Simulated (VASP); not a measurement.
# SrO (P6_3/mmc) in VASP: single point with HSE06

Aim: the single point of SrO with HSE06.

Everything below comes from runs of VASP 6.6.1. Logs are shortened: lines on timing, memory, paths and dates and some standing lists are left out, and cuts for length are marked.

## Step 1: The cell of the first run

The structure is hexagonal, space group P6_3/mmc (No. 194). The conventional cell has a = 3.553 Å, b = 3.553 Å, c = 6.217 Å, α = 90.00°, β = 90.00°, γ = 120.00°. Sr (site symmetry -6m2) has 6 O at 2.57 Å within 3.4 Å. O (site symmetry -3m) has 6 Sr at 2.57 Å and 2 O at 3.11 Å within 3.4 Å.

## Step 2: Single point, HSE06

Input file POSCAR:

```
SrO
1.0
    3.5532880902      0.0000000000      0.0000000000
   -1.7766440451      3.0772377531      0.0000000000
    0.0000000000      0.0000000000      6.2173039800
Sr O
2 2
Direct
    0.6666666667      0.3333333333      0.7500000000
    0.3333333333      0.6666666667      0.2500000000
    0.0000000000      0.0000000000      0.5000000000
    0.0000000000      0.0000000000      0.0000000000
```

Input file INCAR.step1:

```
SYSTEM = SrO
PREC     = Accurate       ! precision mode
ENCUT    = 520            ! plane-wave cutoff, eV
EDIFF    = 1E-5           ! SCF threshold, eV
ISMEAR   = -1             ! smearing method
SIGMA    = 0.05           ! smearing width, eV
LREAL    = .FALSE.        ! projectors in reciprocal space
LASPH    = .TRUE.         ! aspherical terms in the spheres
NELM     = 100            ! most SCF steps
ALGO     = Normal         ! electronic algorithm
ISIF     = 2              ! what is computed and relaxed
LWAVE    = .TRUE.         ! write WAVECAR
LCHARG   = .FALSE.        ! write CHGCAR
NBANDS   = 24             ! bands
GGA      = PE             ! functional
KPAR     = 2
```

Input file INCAR.step2:

```
SYSTEM = SrO
PREC     = Accurate       ! precision mode
ENCUT    = 520            ! plane-wave cutoff, eV
EDIFF    = 1E-6           ! SCF threshold, eV
ISMEAR   = -1             ! smearing method
SIGMA    = 0.05           ! smearing width, eV
LREAL    = .FALSE.        ! projectors in reciprocal space
LASPH    = .TRUE.         ! aspherical terms in the spheres
NELM     = 100            ! most SCF steps
ALGO     = Normal         ! electronic algorithm
ISIF     = 2              ! what is computed and relaxed
LWAVE    = .FALSE.        ! write WAVECAR
LCHARG   = .FALSE.        ! write CHGCAR
GGA      = PE             ! functional
LHFCALC  = .TRUE.         ! exact exchange
HFSCREEN = 0.2079         ! screening, 1/A
PRECFOCK = Normal       
NBANDS   = 24             ! bands
ISTART   = 1            
KPAR     = 2
```

Input file KPOINTS:

```
Automatic mesh
0
G
  6 6 4
  0 0 0
```

Potentials or basis: VASP PAW PBE potentials, release 64 (Sr_sv, O).

Run with:

```bash
$ cat potpaw_PBE.64/Sr_sv/POTCAR potpaw_PBE.64/O/POTCAR > POTCAR
$ cp INCAR.step1 INCAR
$ mpirun -np 2 vasp_std > vasp.out
$ cp INCAR.step2 INCAR
$ mpirun -np 2 vasp_std > vasp.out
```

OUTCAR:

```text
SYSTEM = SrO
   PREC = Accurate
   ENCUT = 520
   EDIFF = 1E-6
   ISMEAR = -1
   LREAL = .FALSE.
   LASPH = .TRUE.
   NELM = 100
   ISIF = 2
   GGA = PE
   LHFCALC = .TRUE.
   HFSCREEN = 0.2079
   PRECFOCK = Normal
   ISTART = 1

 ion  position               nearest neighbor table
   1  0.667  0.333  0.750-   3 2.57   4 2.57   3 2.57   4 2.57   3 2.57   4 2.57   2 3.72   2 3.72
                             2 3.72   2 3.72   2 3.72   2 3.72
   2  0.333  0.667  0.250-   3 2.57   4 2.57   3 2.57   4 2.57   3 2.57   4 2.57   1 3.72   1 3.72
                             1 3.72   1 3.72   1 3.72   1 3.72
   3  0.000  0.000  0.500-   1 2.57   2 2.57   1 2.57   2 2.57   1 2.57   2 2.57
   4  0.000  0.000  0.000-   1 2.57   2 2.57   1 2.57   2 2.57   1 2.57   2 2.57

  LATTYP: Found a hexagonal cell.
 ALAT       =     3.5532880902
 C/A-ratio  =     1.7497325919

  Lattice vectors:

 A1 = (   3.5532880902,   0.0000000000,   0.0000000000)
 A2 = (  -1.7766440451,   3.0772377531,   0.0000000000)
 A3 = (   0.0000000000,   0.0000000000,   6.2173039800)

Analysis of symmetry for initial positions (statically):
=====================================================================
 Subroutine PRICEL returns:
 Original cell was already a primitive cell.

 Routine SETGRP: Setting up the symmetry group for a
 hexagonal supercell.

 Subroutine GETGRP returns: Found 24 space group operations
 (whereof 12 operations were pure point group operations)
 out of a pool of 24 trial point group operations.

The static configuration has the point symmetry D_3d.
 The point group associated with its full space group is D_6h.

Analysis of symmetry for dynamics (positions and initial velocities):
=====================================================================
 Subroutine PRICEL returns:
 Original cell was already a primitive cell.

 Routine SETGRP: Setting up the symmetry group for a
 hexagonal supercell.

 Subroutine GETGRP returns: Found 24 space group operations
 (whereof 12 operations were pure point group operations)
 out of a pool of 24 trial point group operations.

The dynamic configuration has the point symmetry D_3d.
 The point group associated with its full space group is D_6h.

 Subroutine INISYM returns: Found 24 space group operations
 (whereof 12 operations are pure point group operations),
 and found     1 'primitive' translations

----------------------------------------------------------------------------------------

                                     Primitive cell

  volume of cell :      67.9819

  direct lattice vectors                    reciprocal lattice vectors
     3.553288090  0.000000000  0.000000000     0.281429475  0.162483383  0.000000000
    -1.776644045  3.077237753  0.000000000     0.000000000  0.324966766  0.000000000
     0.000000000  0.000000000  6.217303980     0.000000000  0.000000000  0.160841420

  length of vectors
     3.553288090  3.553288090  6.217303980     0.324966766  0.324966766  0.160841420

  position of ions in fractional coordinates (direct lattice)
     0.666666667  0.333333333  0.750000000
     0.333333333  0.666666667  0.250000000
     0.000000000  0.000000000  0.500000000
     0.000000000  0.000000000  0.000000000

  ion indices of the primitive-cell ions
   primitive index   ion index
                 1           1
                 2           2
                 3           3
                 4           4

----------------------------------------------------------------------------------------

 KPOINTS: Automatic mesh

Automatic generation of k-mesh.
 Grid dimensions read from file:
 generate k-points for:    6    6    4

 Generating k-lattice:

  Cartesian coordinates                     Fractional coordinates (reciprocal lattice)
     0.046904912  0.027080564  0.000000000     0.166666667  0.000000000  0.000000000
     0.000000000  0.054161128  0.000000000     0.000000000  0.166666667  0.000000000
     0.000000000  0.000000000  0.040210355     0.000000000  0.000000000  0.250000000

  Length of vectors
     0.054161128  0.054161128  0.040210355

  Shift w.r.t. Gamma in fractional coordinates (k-lattice)
     0.000000000  0.000000000  0.000000000

 Subroutine IBZKPT returns following result:
 ===========================================

 Found     21 irreducible k-points:

 Following reciprocal coordinates:
            Coordinates               Weight
  0.000000  0.000000  0.000000      1.000000
  0.166667  0.000000  0.000000      6.000000
  0.333333 -0.000000  0.000000      6.000000
  0.500000  0.000000  0.000000      3.000000
  0.166667  0.166667  0.000000      6.000000
  0.333333  0.166667  0.000000     12.000000
[... 13 lines left out ...]
  0.333333  0.166667  0.500000     12.000000
  0.333333  0.333333  0.500000      2.000000
   k-points           NKPTS =     21   k-points in BZ     NKDIM =    144   number of bands    NBANDS=     24
   number of dos      NEDOS =    301   number of ions     NIONS =      4
   total plane-waves  NPLWV =  37632
   dimension x,y,z NGX =    28 NGY =   28 NGZ =   48
   dimension x,y,z NGXF=    56 NGYF=   56 NGZF=   96
   ions per type =               2   2
   NGX,Y,Z   is equivalent  to a cutoff of  13.10, 13.10, 12.83 a.u.
   NGXF,Y,Z  is equivalent  to a cutoff of  26.20, 26.20, 25.67 a.u.
 SYSTEM =  SrO
   PREC   = accura    normal or accurate (medium, high low for compatibility)
   ISTART =      1    job   : 0-new  1-cont  2-samecut
   ICHARG =      0    charge: 1-file 2-atom 10-const
   ISPIN  =      1    spin polarized calculation?
   LNONCOLLINEAR =      F non collinear calculations
   LSORBIT =      F    spin-orbit coupling
   LASPH  =      T    aspherical Exc in radial PAW
   ENCUT  =  520.0 eV  38.22 Ry    6.18 a.u.   6.61  6.61 11.56*2*pi/ulx,y,z
   NELM   =    100;   NELMIN=  2; NELMDL=  0     # of ELM steps
   EDIFF  = 0.1E-05   stopping-criterion for ELM
   LREAL  =      F    real-space projection
   EDIFFG = 0.1E-04   stopping-criterion for IOM
   NSW    =      0    number of steps for IOM
   IBRION =     -1    ionic relax: 0-MD 1-quasi-New 2-CG
   NFREE  =      0    steps in history (QN), initial steepest desc. (CG)
   ISIF   =      2    stress and relaxation
   ISYM   =      3    0-nonsym 1-usesym 2-fastsym
   POTIM  = 0.5000    time-step for ionic-motion
   TEBEG  =    0.0;   TEEND  =   0.0 temperature during run
   PSTRESS=    0.0 pullay stress
   NELECT =      32.0000    total number of electrons
   NUPDOWN=      -1.0000    fix difference up-down
   EMIN   =  10.00;   EMAX   =-10.00  energy-range for DOS
   EFERMI =   0.00;   METHOD = LEGACY
   ISMEAR =    -1;   SIGMA  =   0.05  broadening in eV -4-tet -1-fermi 0-gaus
   EFERMI_NEDOS =   21; number of points for ismear=-14 and -15
   IALGO  =     38    algorithm
   IMIX   =      1    mixing-type and parameters
     AMIX     =   0.40;   BMIX     =  1.00
     AMIX_MAG =   1.60;   BMIX_MAG =  1.00
  volume/ion in A,a.u.               =      17.00       114.69
  Fermi-wavevector in a.u.,A,eV,Ry     =   1.273484  2.406537 22.065419  1.621763
  Thomas-Fermi vector in A             =   2.406305
   LORBIT       =      0    0 simple, 1 ext, 2 COOP (PROOUT), +10 PAW based schemes
   GGA     = PE    functional components
   LHFCALC =     T    Hartree Fock is set to
   PRECFOCK=normal    Normal, Fast or Accurate (Low or Medium for compatibility)
   ENCUT4O =  -1.0   cutoff for four orbital integrals eV
   NKREDX  =     1    reduce k-point grid by
   NKREDY  =     1    reduce k-point grid by
   NKREDZ  =     1    reduce k-point grid by
   AEXX    =    0.2500 exact exchange contribution
   HFSCREEN=    0.2079 screening length (either q_TF or 0.3 A-1)
   HFSCREENC=   0.2079 screening length for correlation (either q_TF or 0.3 A-1)
   ENCUTFOCK=  -1.0 apply spherical cutoff to Coloumb kernel
   IVDW    =     0    specifies the selected vdW correction
   LEPSILON=     F    determine dielectric tensor
   LRPA    =     F    only Hartree local field effects (RPA)
 non-spin polarized calculation
  energy-cutoff  :      520.00
  volume of cell :       67.98
 maximum number of plane-waves:      1853
 NGX is ok and might be reduce to    28

 number of electron      32.0000014 magnetization

 Free energy of the ion-electron system (eV)
  ---------------------------------------------------
  ext. energy  EPLUGINS =         0.00000000
  ---------------------------------------------------
  free energy    TOTEN  =       -27.98753197 eV

  energy without entropy =      -27.98753197  energy(sigma->0) =      -27.98753197

 E-fermi :   2.2734     XC(G=0):  -8.2596

 val. band max:        1.1799113356   @ k =   0.0000   0.0000   0.0000
 cond. band min:       5.6730498373   @ k =   0.0000   0.0000   0.0000
 fundamental gap:      4.4931385016
 Fermi energy:         2.2733722273

 k-point     1 :       0.0000    0.0000    0.0000
  band No.  band energies     occupation
      1     -33.7892      2.00000
      2     -33.6728      2.00000
      3     -17.2234      2.00000
      4     -15.8722      2.00000
      5     -14.1634      2.00000
      6     -14.1634      2.00000
[... 16 lines left out ...]
     23      10.2067      0.00000
     24      11.2197      0.00000

 k-point     2 :       0.1667    0.0000    0.0000
  band No.  band energies     occupation
      1     -33.7521      2.00000
      2     -33.6505      2.00000
      3     -17.0023      2.00000
      4     -16.2717      2.00000
      5     -14.4170      2.00000
      6     -14.2609      2.00000
[... 16 lines left out ...]
     23      10.6580      0.00000
     24      10.6890      0.00000

 k-point     3 :       0.3333   -0.0000    0.0000
  band No.  band energies     occupation
      1     -33.6729      2.00000
      2     -33.6093      2.00000
      3     -16.8725      2.00000
      4     -16.4138      2.00000
      5     -14.8752      2.00000
      6     -14.4143      2.00000
[... 16 lines left out ...]
     23      11.6570      0.00000
     24      11.7263      0.00000
[... 433 lines left out ...]
 k-point    20 :       0.3333    0.1667    0.5000
  band No.  band energies     occupation
      1     -33.6107      2.00000
      2     -33.6107      2.00000
      3     -16.6764      2.00000
      4     -16.6764      2.00000
      5     -14.6692      2.00000
      6     -14.6692      2.00000
[... 16 lines left out ...]
     23      12.2141      0.00000
     24      12.2141      0.00000

 k-point    21 :       0.3333    0.3333    0.5000
  band No.  band energies     occupation
      1     -33.5953      2.00000
      2     -33.5953      2.00000
      3     -16.6255      2.00000
      4     -16.6255      2.00000
      5     -14.9479      2.00000
      6     -14.9479      2.00000
[... 16 lines left out ...]
     23      12.3710      0.00000
     24      12.3710      0.00000

------------------------ aborting loop because EDIFF is reached ----------------------------------------

  FORCE on cell =-STRESS in cart. coord.  units (eV):
  Direction    XX          YY          ZZ          XY          YZ          ZX
  --------------------------------------------------------------------------------------
  -------------------------------------------------------------------------------------
  Total       -0.0323310     -0.0323310     -0.1776286      0.0000000     -0.0000000      0.0000000
  in kB       -0.7619675     -0.7619675     -4.1862955      0.0000000     -0.0000000      0.0000000
  external PRESSURE =      -1.9034102 kB  Pullay stress =       0.0000000 kB

 VOLUME and BASIS-vectors are now :
 -----------------------------------------------------------------------------
  energy-cutoff  :      520.00
  volume of cell :       67.98
      direct lattice vectors                 reciprocal lattice vectors
     3.553288090  0.000000000  0.000000000     0.281429475  0.162483383  0.000000000
    -1.776644045  3.077237753  0.000000000     0.000000000  0.324966766  0.000000000
     0.000000000  0.000000000  6.217303980     0.000000000  0.000000000  0.160841420

 POSITION                                       TOTAL-FORCE (eV/Angst)
 -----------------------------------------------------------------------------------
      1.77664      1.02575      4.66298        -0.000000     -0.000000      0.000000
     -0.00000      2.05149      1.55433         0.000000      0.000000     -0.000000
      0.00000      0.00000      3.10865        -0.000000      0.000000      0.000000
      0.00000      0.00000      0.00000        -0.000000      0.000000      0.000000
 -----------------------------------------------------------------------------------
    total drift:                                0.000000      0.000000     -0.000000

  FREE ENERGIE OF THE ION-ELECTRON SYSTEM (eV)
  ---------------------------------------------------
  free  energy   TOTEN  =       -27.9875319673 eV

  energy  without entropy=      -27.9875319673  energy(sigma->0) =      -27.98753197
```

Run time: 64 min. Hardware: 2 MPI ranks of Intel Xeon Platinum 8488C (Sapphire Rapids), shared host; peak memory 0.33 GiB.

What came out:

- Free energy: -27.9875 eV
- Pressure: -0.2 GPa
- Band gap on the k mesh: 4.49 eV

Stress tensor (GPa, compression positive):
```
-0.08  0.00  0.00
 0.00 -0.08  0.00
 0.00  0.00 -0.42
```

Levels at points of the mesh, in eV from the valence-band top:
```csv
k point,band 14,band 15,band 16,band 17,band 18,band 19
"(0.00, 0.00, 0.00)",-0.82,-0.82,0.00,4.49,6.55,6.70
"(0.50, 0.00, 0.00)",-1.47,-0.57,-0.27,4.50,7.28,7.54
"(0.00, 0.00, 0.50)",-0.96,-0.96,-0.96,6.13,6.13,7.54
"(0.50, 0.00, 0.50)",-1.32,-1.04,-1.04,5.77,5.77,8.36
```

Caveat: the PAW data sets were made with another functional, which shifts forces and pressure a little.
